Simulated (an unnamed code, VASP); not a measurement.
One calculation of Al3GaSb4, two programs

INCAR

```
PREC = Accurate ; ENCUT = 600
EDIFF = 1E-7 ; ISMEAR = 0
SIGMA = 0.02 ; LREAL = False
LASPH = True ; NELM = 60
ALGO = Normal ; ISIF = 3
LWAVE = False ; LCHARG = False
GGA = PE ; IBRION = 2
NSW = 100 ; EDIFFG = -0.01
```

The input KPOINTS:

```
Automatic mesh
0
Gamma
  6 6 6
```

The input POSCAR:

```
Al3GaSb4
1.0
    6.2247750000      0.0000000000      0.0000000000
    0.0000000000      6.2247750000      0.0000000000
    0.0000000000      0.0000000000      6.2247750000
Al Ga Sb
3 1 4
Direct
    0.5000000000      0.0000000000      0.0000000000
    0.0000000000      0.0000000000      0.5000000000
    0.0000000000      0.5000000000      0.0000000000
    0.5000000000      0.5000000000      0.5000000000
    0.2499050000      0.7500950000      0.2499050000
    0.2499050000      0.2499050000      0.7500950000
    0.7500950000      0.7500950000      0.7500950000
    0.7500950000      0.2499050000      0.2499050000
```

Input for the unnamed code:

```yaml
crystal:
  lattice:
    - [6.224775, 0.0, 0.0]
    - [0.0, 6.224775, 0.0]
    - [0.0, 0.0, 6.224775]
  atoms:
    - { symbol: Al, position: [0.5, 0.0, 0.0] }
    - { symbol: Al, position: [0.0, 0.0, 0.5] }
    - { symbol: Al, position: [0.0, 0.5, 0.0] }
    - { symbol: Ga, position: [0.5, 0.5, 0.5] }
    - { symbol: Sb, position: [0.249905, 0.750095, 0.249905] }
    - { symbol: Sb, position: [0.249905, 0.249905, 0.750095] }
    - { symbol: Sb, position: [0.750095, 0.750095, 0.750095] }
    - { symbol: Sb, position: [0.750095, 0.249905, 0.249905] }
basis:
  ecutwfc: 420
kpoints:
  mp_grid: { grid: [6, 6, 6] }
hamiltonian:
  xc: pbe
scf:
  occupations: { method: gaussian, width: 0.02 }
output:
  forces: true
  stress: true
  eigenvalues: true
  write_density: true
  write_potential: true
  elf: true
  volumetric_format: npy
relax:
  adjacent_minimum: "off"
  f_tol: 0.01
  max_steps: 80
  cell: { stress_tol: 0.05 }
```

Alike in both runs: task relaxation of cell and atoms; functional PBE; k mesh 6 × 6 × 6; occupations gaussian, width 0.02 eV; no spin polarisation.

|  | VASP | unnamed code |
| --- | --- | --- |
| version | VASP 6.6.1 | unnamed code |
| potentials or method | VASP PAW PBE potentials, release 64 (Al, Ga_d, Sb) | scalar-relativistic, plane waves, PAW |
| plane-wave cutoff (eV) | 600 | 420 |
| valence electrons in the cell | 42 | 82 |

|  | VASP | unnamed code | unnamed code less VASP |
| --- | --- | --- | --- |
| gap on the k mesh at the Fermi level, each at its own relaxed structure (eV) | 0.39 | 0.40 | +0.011 |
| relaxed volume (Å³/atom) | 30.23 | 30.15 | -0.080 |
| relaxed length of the cell vector where the two differ most in proportion (Å) | 6.230 | 6.225 | -0.0055 |

VASP's potentials hold 42 valence electrons a cell and the unnamed code's 82, so a difference there can come from the potentials and not from the codes.

Spin-orbit coupling is off throughout.

Run times:

|  | unnamed code | VASP |
| --- | --- | --- |
| wall time | 6.6 s | not given |
| run on | 4 threads | 1 core |
| processor | Intel Xeon 6975P-C (Granite Rapids) | Intel Xeon Platinum 8124M (Skylake/Cascade Lake) |
| launch command | `dft run input.yaml --threads 4 --pin off --max-ram 8192MiB --backend cpu --events-out ev --progress --plain --runs-dir out` | `mpirun -np 1 vasp_std > vasp.out` |

Each time is that of a single run on a shared host, so it is rough. The unnamed code's time covers its whole relaxation, of 2 steps. The unnamed code was a development build.
